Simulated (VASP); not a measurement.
Here is a VASP 6.6.1 calculation.

Contents of INCAR:

```
SYSTEM = WS2
PREC = Accurate
ENCUT = 400
EDIFF = 1E-6
ISMEAR = 0
SIGMA = 0.02
LREAL = .FALSE.
LASPH = .TRUE.
NELM = 120
ALGO = Normal
ISIF = 2
LWAVE = .FALSE.
LCHARG = .FALSE.
LDIPOL = .TRUE.
IDIPOL = 3
DIPOL = 0.5 0.5 0.500
GGA = PS
NBANDS = 20
GGA_COMPAT = .FALSE.
NELMDL = -8
```

The input KPOINTS:

```
regular mesh
0
G
  12 12 1
  0 0 0
```

POSCAR

```
WS2
1.0
    3.1875017560      0.0000000000      0.0000000000
   -1.5937508780      2.7604574950      0.0000000000
    0.0000000000      0.0000000000     26.2846812430
S W
2 1
Direct
    0.3333333333      0.6666666667      0.4402248672
    0.3333333333      0.6666666667      0.5597751328
    0.6666666667      0.3333333333      0.5000000000
```

Potentials or basis: VASP PAW PBE potentials, release 64 (S, W_sv).

Command:

```sh
$ cat potpaw_PBE.64/S/POTCAR potpaw_PBE.64/W_sv/POTCAR > POTCAR
$ mpirun -np 1 vasp_std > vasp.out
```

**Question.** Estimate the band gap on the k mesh.

**Answer.** 1.80 eV.

**Question.** Estimate the largest force.

**Answer.** 0.360 eV/Å.

Forces on the atoms (eV/Å):
```
S    0.000  0.000  0.360
S    0.000  0.000 -0.360
W    0.000  0.000  0.000
```

Caveat: the PAW data sets were made with another functional, which shifts forces and pressure a little; spin-orbit coupling is left out, which moves the levels of the heavy elements.

The PBEsol single point behind this (3 atoms in its input) took 1.7 min (wall time) on one MPI rank of Intel Xeon (Emerald Rapids). The host was shared, so the time is rough.
